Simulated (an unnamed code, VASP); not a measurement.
One calculation of BIr2, two programs

INCAR

```
PREC = Accurate ; ENCUT = 500
EDIFF = 1E-6 ; ISMEAR = -1
SIGMA = 0.0215 ; LREAL = False
LASPH = True ; NELM = 120
ALGO = Normal ; ISIF = 2
LWAVE = False ; LCHARG = False
GGA = PE ; NBANDS = 30
GGA_COMPAT = False
```

File KPOINTS:

```
regular mesh
0
Gamma
  9 9 9
```

The input POSCAR:

```
BIr2
1.0
    0.0000000000      3.2005563300      3.2005563300
    3.2005563300      0.0000000000      3.2005563300
    3.2005563300      3.2005563300      0.0000000000
B Ir
2 4
Direct
    0.0000000000      0.0000000000      0.0000000000
    0.2500000000      0.2500000000      0.2500000000
    0.6250000000      0.6250000000      0.6250000000
    0.1250000000      0.6250000000      0.6250000000
    0.6250000000      0.6250000000      0.1250000000
    0.6250000000      0.1250000000      0.6250000000
```

Input for the unnamed code:

```yaml
crystal:
  lattice:
    - [0.0, 3.20055633, 3.20055633]
    - [3.20055633, 0.0, 3.20055633]
    - [3.20055633, 3.20055633, 0.0]
  atoms:
    - { symbol: B, position: [0.0, 0.0, 0.0] }
    - { symbol: B, position: [0.25, 0.25, 0.25] }
    - { symbol: Ir, position: [0.625, 0.625, 0.625] }
    - { symbol: Ir, position: [0.125, 0.625, 0.625] }
    - { symbol: Ir, position: [0.625, 0.625, 0.125] }
    - { symbol: Ir, position: [0.625, 0.125, 0.625] }
  symmetry: { tolerance: 0.0003 }
kpoints:
  mp_grid: { grid: [9, 9, 9], shift: [0, 0, 0] }
  band_path:
    path:
      - [0.0, 0.0, 0.0]
      - [0.5, 0.0, 0.5]
      - [0.625, 0.25, 0.625]
      - [0.375, 0.375, 0.75]
      - [0.0, 0.0, 0.0]
      - [0.5, 0.5, 0.5]
      - [0.5, 0.25, 0.75]
      - [0.5, 0.0, 0.5]
    npoints: 8
magnetization:
  spin_polarized: false
scf:
  occupations: { method: fermi_dirac, width: 0.0215 }
  lower_state_search: "off"
  max_iter: 200
hamiltonian:
  pseudopotentials: { kind: paw }
  xc: pbe
basis:
  ecutwfc: 420
  fft_grid_basis: typed
output:
  forces: true
  stress: true
  eigenvalues: true
  bader: true
  populations: true
  elf: true
  write_potential: true
  volumetric_format: npy
  dos:
    e_range: [-12, 8]
    de: 0.05
    projected: { site_lists: { B: [B], Ir: [Ir] } }
checkpoint:
  read: saved_state
```

Alike in both runs: task single point; functional PBE; k mesh 9 × 9 × 9; occupations fermi-dirac, width 0.0215 eV; no spin polarisation.

|  | VASP | unnamed code |
| --- | --- | --- |
| version | VASP 6.6.1 | unnamed code |
| potentials or method | VASP PAW PBE potentials, release 64 (B, Ir) | PAW plane waves |
| plane-wave cutoff (eV) | 500 | 420 |
| valence electrons in the cell | 42 | 74 |

```tsv
	VASP	unnamed code	unnamed code less VASP
pressure (GPa)	161.3	160.8	-0.49
```

Both programs put the cell under a high pressure, so it lies far from rest at this level. VASP's potentials hold 42 valence electrons a cell and the unnamed code's 74, so a difference there can come from the potentials and not from the codes.

Neither program's run includes spin-orbit coupling.
